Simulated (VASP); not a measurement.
# Rb3Sr (Pm-3m) in VASP: a series of runs

Runs on Rb3Sr. Level: revPBE. Tasks: single point, relaxation of cell and atoms.

All numbers are computed with VASP 6.6.1; they aren't measurements. Logs are shortened: lines on timing, memory, paths and dates and some standing lists are left out, and cuts for length are marked.

## (1) The cell of the first run

Symmetry: Pm-3m, No. 221, cubic system. Conventional cell: a = 8.912 Å, b = 8.912 Å, c = 8.912 Å, α = 90.00°, β = 90.00°, γ = 90.00°. Sr (site symmetry m-3m) has 6 Rb at 4.46 Å within 5.8 Å. Rb (site symmetry 4/mmm) has 2 Sr at 4.46 Å within 5.8 Å.

## (2) Single point, revPBE

INCAR

```
ALGO     = Normal         # electronic algorithm
EDIFF    = 1E-6           # SCF threshold, eV
ENCUT    = 500            # plane-wave cutoff, eV
GGA      = RE             # functional
GGA_COMPAT= False        
ISIF     = 2              # what is computed and relaxed
ISMEAR   = 1              # smearing method
LASPH    = True           # aspherical terms in the spheres
LCHARG   = False          # write CHGCAR
LREAL    = False          # projectors in reciprocal space
LWAVE    = False          # write WAVECAR
NBANDS   = 26             # bands
NELM     = 120            # most SCF steps
PREC     = Accurate       # precision mode
SIGMA    = 0.1            # smearing width, eV
```

KPOINTS

```
k-points
0
Gamma
  3 3 3
```

POSCAR

```
Rb3Sr
1.0
    8.9124961606      0.0000000000      0.0000000000
    0.0000000000      8.9124961606      0.0000000000
    0.0000000000      0.0000000000      8.9124961606
Sr Rb
1 3
Direct
    0.0000000000      0.0000000000      0.0000000000
    0.5000000000      0.0000000000      0.0000000000
    0.0000000000      0.0000000000      0.5000000000
    0.0000000000      0.5000000000      0.0000000000
```

Potentials or basis: VASP PAW PBE potentials, release 64 (Sr_sv, Rb_sv).

Run with:

```bash
$ cat potpaw_PBE.64/Sr_sv/POTCAR potpaw_PBE.64/Rb_sv/POTCAR > POTCAR
$ mpirun -np 1 vasp_std > vasp.out
```

OUTCAR:

```text
EDIFF = 1E-6
   ENCUT = 500
   GGA = RE
   ISIF = 2
   ISMEAR = 1
   LASPH = True
   LREAL = False
   NELM = 120
   PREC = Accurate

 ion  position               nearest neighbor table
   1  0.000  0.000  0.000-   2 4.46   3 4.46   4 4.46   3 4.46   4 4.46   2 4.46
   2  0.500  0.000  0.000-   1 4.46   1 4.46
   3  0.000  0.000  0.500-   1 4.46   1 4.46
   4  0.000  0.500  0.000-   1 4.46   1 4.46

  LATTYP: Found a simple cubic cell.
 ALAT       =     8.9124961606

  Lattice vectors:

 A1 = (   8.9124961606,   0.0000000000,   0.0000000000)
 A2 = (   0.0000000000,   8.9124961606,   0.0000000000)
 A3 = (   0.0000000000,   0.0000000000,   8.9124961606)

Analysis of symmetry for initial positions (statically):
=====================================================================
 Subroutine PRICEL returns:
 Original cell was already a primitive cell.

 Routine SETGRP: Setting up the symmetry group for a
 simple cubic supercell.

 Subroutine GETGRP returns: Found 48 space group operations
 (whereof 48 operations were pure point group operations)
 out of a pool of 48 trial point group operations.

The static configuration has the point symmetry O_h .

Analysis of symmetry for dynamics (positions and initial velocities):
=====================================================================
 Subroutine PRICEL returns:
 Original cell was already a primitive cell.

 Routine SETGRP: Setting up the symmetry group for a
 simple cubic supercell.

 Subroutine GETGRP returns: Found 48 space group operations
 (whereof 48 operations were pure point group operations)
 out of a pool of 48 trial point group operations.

The dynamic configuration has the point symmetry O_h .

 Subroutine INISYM returns: Found 48 space group operations
 (whereof 48 operations are pure point group operations),
 and found     1 'primitive' translations

----------------------------------------------------------------------------------------

                                     Primitive cell

  volume of cell :     707.9426

  direct lattice vectors                    reciprocal lattice vectors
     8.912496161  0.000000000  0.000000000     0.112202012  0.000000000  0.000000000
     0.000000000  8.912496161  0.000000000     0.000000000  0.112202012  0.000000000
     0.000000000  0.000000000  8.912496161     0.000000000  0.000000000  0.112202012

  length of vectors
     8.912496161  8.912496161  8.912496161     0.112202012  0.112202012  0.112202012

  position of ions in fractional coordinates (direct lattice)
     0.000000000  0.000000000  0.000000000
     0.500000000  0.000000000  0.000000000
     0.000000000  0.000000000  0.500000000
     0.000000000  0.500000000  0.000000000

  ion indices of the primitive-cell ions
   primitive index   ion index
                 1           1
                 2           2
                 3           3
                 4           4

----------------------------------------------------------------------------------------

 KPOINTS: k-points

Automatic generation of k-mesh.
 Grid dimensions read from file:
 generate k-points for:    3    3    3

 Generating k-lattice:

  Cartesian coordinates                     Fractional coordinates (reciprocal lattice)
     0.037400671  0.000000000  0.000000000     0.333333333  0.000000000  0.000000000
     0.000000000  0.037400671  0.000000000     0.000000000  0.333333333  0.000000000
     0.000000000  0.000000000  0.037400671     0.000000000  0.000000000  0.333333333

  Length of vectors
     0.037400671  0.037400671  0.037400671

  Shift w.r.t. Gamma in fractional coordinates (k-lattice)
     0.000000000  0.000000000  0.000000000

 Subroutine IBZKPT returns following result:
 ===========================================

 Found      4 irreducible k-points:

 Following reciprocal coordinates:
            Coordinates               Weight
  0.000000  0.000000  0.000000      1.000000
  0.333333  0.000000  0.000000      6.000000
  0.333333  0.333333  0.000000     12.000000
  0.333333  0.333333  0.333333      8.000000
   k-points           NKPTS =      4   k-points in BZ     NKDIM =      4   number of bands    NBANDS=     26
   number of dos      NEDOS =    301   number of ions     NIONS =      4
   total plane-waves  NPLWV = 343000
   dimension x,y,z NGX =    70 NGY =   70 NGZ =   70
   dimension x,y,z NGXF=   140 NGYF=  140 NGZF=  140
   ions per type =               1   3
   NGX,Y,Z   is equivalent  to a cutoff of  13.06, 13.06, 13.06 a.u.
   NGXF,Y,Z  is equivalent  to a cutoff of  26.11, 26.11, 26.11 a.u.
 SYSTEM =  unknown system
   PREC   = accura    normal or accurate (medium, high low for compatibility)
   ISTART =      0    job   : 0-new  1-cont  2-samecut
   ICHARG =      2    charge: 1-file 2-atom 10-const
   ISPIN  =      1    spin polarized calculation?
   LNONCOLLINEAR =      F non collinear calculations
   LSORBIT =      F    spin-orbit coupling
   LASPH  =      T    aspherical Exc in radial PAW
   ENCUT  =  500.0 eV  36.75 Ry    6.06 a.u.  16.25 16.25 16.25*2*pi/ulx,y,z
   NELM   =    120;   NELMIN=  2; NELMDL= -5     # of ELM steps
   EDIFF  = 0.1E-05   stopping-criterion for ELM
   LREAL  =      F    real-space projection
   EDIFFG = 0.1E-04   stopping-criterion for IOM
   NSW    =      0    number of steps for IOM
   IBRION =     -1    ionic relax: 0-MD 1-quasi-New 2-CG
   NFREE  =      0    steps in history (QN), initial steepest desc. (CG)
   ISIF   =      2    stress and relaxation
   ISYM   =      2    0-nonsym 1-usesym 2-fastsym
   POTIM  = 0.5000    time-step for ionic-motion
   TEBEG  =    0.0;   TEEND  =   0.0 temperature during run
   PSTRESS=    0.0 pullay stress
   NELECT =      37.0000    total number of electrons
   NUPDOWN=      -1.0000    fix difference up-down
   EMIN   =  10.00;   EMAX   =-10.00  energy-range for DOS
   EFERMI =   0.00;   METHOD = LEGACY
   ISMEAR =     1;   SIGMA  =   0.10  broadening in eV -4-tet -1-fermi 0-gaus
   EFERMI_NEDOS =   21; number of points for ismear=-14 and -15
   IALGO  =     38    algorithm
   IMIX   =      4    mixing-type and parameters
     AMIX     =   0.40;   BMIX     =  1.00
     AMIX_MAG =   1.60;   BMIX_MAG =  1.00
  volume/ion in A,a.u.               =     176.99      1194.36
  Fermi-wavevector in a.u.,A,eV,Ry     =   0.612082  1.156667  5.097341  0.374644
  Thomas-Fermi vector in A             =   1.668240
   LORBIT       =      0    0 simple, 1 ext, 2 COOP (PROOUT), +10 PAW based schemes
   GGA     = RE    functional components
   LHFCALC =     F    Hartree Fock is set to
   AEXX    =    0.0000 exact exchange contribution
   IVDW    =     0    specifies the selected vdW correction
   LEPSILON=     F    determine dielectric tensor
   LRPA    =     F    only Hartree local field effects (RPA)
 non-spin polarized calculation
 Methfessel and Paxton  Order N= 1 SIGMA  =   0.10
  energy-cutoff  :      500.00
  volume of cell :      707.94
 maximum number of plane-waves:     17988
 NGX is ok and might be reduce to    70

 number of electron      36.9999999 magnetization

 Free energy of the ion-electron system (eV)
  ---------------------------------------------------
  ext. energy  EPLUGINS =         0.00000000
  ---------------------------------------------------
  free energy    TOTEN  =        -2.28573536 eV

  energy without entropy =       -2.27171427  energy(sigma->0) =       -2.28106166

 E-fermi :  -1.1046     XC(G=0):  -3.6756

 val. band max:       -1.1258504018   @ k =   0.3333   0.3333   0.3333
 cond. band min:      -1.0440718016   @ k =   0.3333   0.3333   0.3333
 fundamental gap:      0.0817786002
 Fermi energy:        -1.1045875046

 k-point     1 :       0.0000    0.0000    0.0000
  band No.  band energies     occupation
      1     -39.0464      2.00000
      2     -30.1220      2.00000
      3     -30.1219      2.00000
      4     -30.1219      2.00000
      5     -20.9788      2.00000
      6     -20.9788      2.00000
      7     -20.9788      2.00000
      8     -14.2220      2.00000
      9     -14.2220      2.00000
     10     -14.2220      2.00000
     11     -14.2213      2.00000
     12     -14.2213      2.00000
     13     -14.2213      2.00000
     14     -14.1783      2.00000
     15     -14.1783      2.00000
     16     -14.1783      2.00000
     17      -2.8520      2.00000
     18      -0.5862     -0.00000
     19      -0.5862     -0.00000
     20      -0.3950     -0.00000
     21      -0.3950     -0.00000
     22      -0.3950     -0.00000
     23      -0.2684     -0.00000
     24      -0.1470     -0.00000
     25      -0.1470     -0.00000
     26      -0.1470     -0.00000

 k-point     2 :       0.3333    0.0000    0.0000
  band No.  band energies     occupation
      1     -39.0464      2.00000
      2     -30.1219      2.00000
      3     -30.1219      2.00000
      4     -30.1219      2.00000
      5     -20.9788      2.00000
      6     -20.9788      2.00000
      7     -20.9787      2.00000
      8     -14.2219      2.00000
      9     -14.2218      2.00000
     10     -14.2218      2.00000
     11     -14.2214      2.00000
     12     -14.2214      2.00000
     13     -14.2213      2.00000
     14     -14.1794      2.00000
     15     -14.1784      2.00000
     16     -14.1784      2.00000
     17      -2.7211      2.00000
     18      -1.2561      2.05391
     19      -0.5213     -0.00000
     20      -0.3559     -0.00000
     21      -0.3559     -0.00000
     22      -0.2329     -0.00000
     23      -0.1721     -0.00000
     24      -0.1721     -0.00000
     25      -0.1274     -0.00000
     26       0.3118     -0.00000

 k-point     3 :       0.3333    0.3333    0.0000
  band No.  band energies     occupation
      1     -39.0464      2.00000
      2     -30.1219      2.00000
      3     -30.1219      2.00000
      4     -30.1219      2.00000
      5     -20.9788      2.00000
      6     -20.9787      2.00000
      7     -20.9787      2.00000
      8     -14.2231      2.00000
      9     -14.2217      2.00000
     10     -14.2216      2.00000
     11     -14.2216      2.00000
     12     -14.2215      2.00000
     13     -14.2201      2.00000
     14     -14.1812      2.00000
     15     -14.1785      2.00000
     16     -14.1775      2.00000
     17      -2.5807      2.00000
     18      -1.1933      2.01831
     19      -1.1603      1.79979
     20      -0.3316     -0.00000
     21      -0.3260     -0.00000
     22      -0.2793     -0.00000
     23      -0.1462     -0.00000
     24      -0.1400     -0.00000
     25       0.1921     -0.00000
     26       0.5897     -0.00000

 k-point     4 :       0.3333    0.3333    0.3333
  band No.  band energies     occupation
      1     -39.0464      2.00000
      2     -30.1219      2.00000
      3     -30.1219      2.00000
      4     -30.1219      2.00000
      5     -20.9787      2.00000
      6     -20.9787      2.00000
      7     -20.9787      2.00000
      8     -14.2232      2.00000
      9     -14.2231      2.00000
     10     -14.2231      2.00000
     11     -14.2202      2.00000
     12     -14.2202      2.00000
     13     -14.2200      2.00000
     14     -14.1831      2.00000
     15     -14.1776      2.00000
     16     -14.1776      2.00000
     17      -2.4281      2.00000
     18      -1.1259      1.35102
     19      -1.1259      1.35102
     20      -1.0441      0.15537
     21      -0.2832     -0.00000
     22      -0.2682     -0.00000
     23      -0.2682     -0.00000
     24       0.2129     -0.00000
     25       0.2129     -0.00000
     26       0.8656     -0.00000

------------------------ aborting loop because EDIFF is reached ----------------------------------------

  FORCE on cell =-STRESS in cart. coord.  units (eV):
  Direction    XX          YY          ZZ          XY          YZ          ZX
  --------------------------------------------------------------------------------------
  -------------------------------------------------------------------------------------
  Total        0.0141310      0.0141310      0.0141310      0.0000000     -0.0000000     -0.0000000
  in kB        0.0319805      0.0319805      0.0319805      0.0000000     -0.0000000     -0.0000000
  external PRESSURE =       0.0319805 kB  Pullay stress =       0.0000000 kB

 VOLUME and BASIS-vectors are now :
 -----------------------------------------------------------------------------
  energy-cutoff  :      500.00
  volume of cell :      707.94
      direct lattice vectors                 reciprocal lattice vectors
     8.912496161  0.000000000  0.000000000     0.112202012  0.000000000  0.000000000
     0.000000000  8.912496161  0.000000000     0.000000000  0.112202012  0.000000000
     0.000000000  0.000000000  8.912496161     0.000000000  0.000000000  0.112202012

 POSITION                                       TOTAL-FORCE (eV/Angst)
 -----------------------------------------------------------------------------------
      0.00000      0.00000      0.00000         0.000000      0.000000      0.000000
      4.45625      0.00000      0.00000         0.000000      0.000000      0.000000
      0.00000      0.00000      4.45625         0.000000      0.000000      0.000000
      0.00000      4.45625      0.00000         0.000000      0.000000      0.000000
 -----------------------------------------------------------------------------------
    total drift:                               -0.000000      0.000000      0.000000

  FREE ENERGIE OF THE ION-ELECTRON SYSTEM (eV)
  ---------------------------------------------------
  free  energy   TOTEN  =        -2.2857353607 eV

  energy  without entropy=       -2.2717142721  energy(sigma->0) =       -2.28106166
```

Wall time 1.7 min (1 thread of Intel Xeon 8481C, shared host); peak memory 0.7 GiB.

What came out:

```
Free energy            : -2.2857 eV
Pressure               : 0.0 GPa
Band gap on the k mesh : zero (an odd number of electrons rules out a gap without spin polarisation)
```

Caveat: the PAW data sets were made with another functional, which shifts forces and pressure a little.

(Part 1 of 2 ends here.)

The gap in the log of VASP goes by the Fermi energy; the results here count the filled bands.